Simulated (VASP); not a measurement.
A run of VASP 6.6.1 is set up as follows.

The input INCAR:

```
SYSTEM = GaAs
ALGO     = Normal         ! electronic algorithm
EDIFF    = 1E-6           ! SCF threshold, eV
ENCUT    = 500            ! plane-wave cutoff, eV
GGA_COMPAT= .False.      
ISIF     = 2              ! what is computed and relaxed
ISMEAR   = 0              ! smearing method
LASPH    = .True.         ! aspherical terms in the spheres
LCHARG   = .False.        ! write CHGCAR
LREAL    = .False.        ! projectors in reciprocal space
LWAVE    = .False.        ! write WAVECAR
NBANDS   = 16             ! bands
NELM     = 120            ! most SCF steps
PREC     = Accurate       ! precision mode
SIGMA    = 0.02           ! smearing width, eV
```

The input KPOINTS:

```
k-points
0
Gamma
  12 12 12
  0 0 0
```

File POSCAR:

```
GaAs
1.0
    0.0000000000      2.8016907948      2.8016907948
    2.8016907948      0.0000000000      2.8016907948
    2.8016907948      2.8016907948      0.0000000000
Ga As
1 1
Direct
    0.0000000000      0.0000000000      0.0000000000
    0.2500000000      0.2500000000      0.2500000000
```

Potentials or basis: VASP PAW LDA potentials, release 64 (Ga_d, As).

The run is started by

```console
$ cat potpaw_LDA.64/Ga_d/POTCAR potpaw_LDA.64/As/POTCAR > POTCAR
$ mpirun -np 1 vasp_std > vasp.out
```

**Question.** Estimate the pressure.

**Answer.** 0.3 GPa.

**Question.** What does it give for the band gap on the k mesh?

**Answer.** 0.54 eV.

Caveat: semilocal functionals underestimate gaps, and a narrow one can read as zero. A k mesh can miss the band edges.

Timing: the LDA single point behind this (2 atoms in its input) took 55 s on one MPI rank of Intel Xeon 8481C. The host was shared with other jobs, which can slow a run.
